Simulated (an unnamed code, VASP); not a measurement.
**Ca2PdS3 in VASP and in the unnamed code**

POSCAR

```
Ca2PdS3
1.0
    3.3160598498      1.9145280481      3.3892056430
   -3.3160598498      1.9145280481      3.3892056430
    0.0000000000     -3.8290560926      3.3892056450
Ca Pd S
2 1 3
Direct
    0.1585237962      0.1585237962      0.1585237962
    0.8414762038      0.8414762038      0.8414762038
    0.5000000000      0.5000000000      0.5000000000
    0.5000000000      0.5000000000      0.0000000000
    0.5000000000      0.0000000000      0.5000000000
    0.0000000000      0.5000000000      0.5000000000
```

File INCAR.step1:

```
SYSTEM = Ca2PdS3
ALGO = Normal ; EDIFF = 1E-4
ENCUT = 520 ; GGA = PE
ISMEAR = -1 ; LASPH = .TRUE.
LCHARG = .FALSE. ; LREAL = .FALSE.
LWAVE = .TRUE. ; NBANDS = 33
NELM = 80 ; PREC = Accurate
SIGMA = 0.03
```

Contents of INCAR.step2:

```
SYSTEM = Ca2PdS3
ALGO = Normal ; BPARAM = 11.95
CPARAM = 0.0093 ; EDIFF = 1E-7
ENCUT = 520 ; ISIF = 2
ISMEAR = -1 ; ISTART = 1
IVDW_NL = 2 ; LASPH = .TRUE.
LCHARG = .TRUE. ; LELF = .TRUE.
LMIXTAU = .TRUE. ; LREAL = .FALSE.
LUSE_VDW = .TRUE. ; LVHAR = .TRUE.
LWAVE = .FALSE. ; METAGGA = R2SCAN
NBANDS = 33 ; NELM = 80
PREC = Accurate ; SIGMA = 0.03
```

KPOINTS

```
k-points
0
G
  6 6 6
  0 0 0
```

Input for the unnamed code:

```yaml
crystal:
  lattice:
    - [3.3160598498, 1.9145280481, 3.389205643]
    - [-3.3160598498, 1.9145280481, 3.389205643]
    - [0.0, -3.8290560926, 3.389205645]
  atoms:
    - { symbol: Ca, position: [0.1585237962, 0.1585237962, 0.1585237962] }
    - { symbol: Ca, position: [0.8414762038, 0.8414762038, 0.8414762038] }
    - { symbol: Pd, position: [0.5, 0.5, 0.5] }
    - { symbol: S, position: [0.5, 0.5, 0.0] }
    - { symbol: S, position: [0.5, 0.0, 0.5] }
    - { symbol: S, position: [0.0, 0.5, 0.5] }
kpoints:
  mp_grid: { grid: [6, 6, 6] }
  band_path:
    path:
      - [0.0, 0.0, 0.0]
      - [0.5, 0.5, 0.5]
      - [0.6205995984, 0.3794004016, 0.5]
      - [0.5, -0.3794004016, 0.3794004016]
      - [0.5, 0.0, 0.0]
      - [0.4397002008, -0.4397002008, 0.0]
      - [0.5602997992, 0.0, 0.4397002008]
      - [0.5, 0.0, 0.5]
    npoints: 1
hamiltonian:
  xc: r2scan
  dispersion: rvv10
scf:
  occupations: { method: fermi_dirac, width: 0.03 }
  n_extra_bands: 5
output:
  forces: true
  stress: true
  eigenvalues: true
  write_density: true
  write_potential: true
  elf: true
  volumetric_format: npy
```

Alike in both runs: task single point; functional r2SCAN; dispersion rVV10; k mesh 6 × 6 × 6; occupations fermi-dirac, width 0.03 eV; no spin polarisation.

```csv
,VASP,unnamed code
version,VASP 6.6.1,unnamed code
potentials or method,"VASP PAW PBE potentials, release 64 (Ca_sv, Pd, S)","plane waves, PAW"
plane-wave cutoff (eV),520,500
valence electrons in the cell,48,56
```

|  | VASP | unnamed code | unnamed code less VASP |
| --- | --- | --- | --- |
| pressure (GPa) | 0.3 | 0.0 | -0.30 |
| traceless stress, the component that is largest in VASP (GPa) | 0.13 | 0.00 | -0.129 |
| rms of the force components (eV/Å) | 0.031 | 0.000 | -0.0308 |

VASP's potentials were made for PBE, not for r2SCAN. Atom by atom the forces differ by 0.031 eV/Å (rms over components). VASP's potentials hold 48 valence electrons a cell and the unnamed code's 56, so a difference there can come from the potentials and not from the codes.

Time and hardware:

- unnamed code: 29 s of wall time on 2 threads of an AMD EPYC (Zen 3), started by `dft run input.yaml --threads 2 --pin off --max-ram 2211MiB --backend cpu --events-out ev --progress --plain --runs-dir out`.

Each run was timed once on a host shared with other jobs, which can slow it. A time includes anything else that the run computed. The unnamed code was a development build.
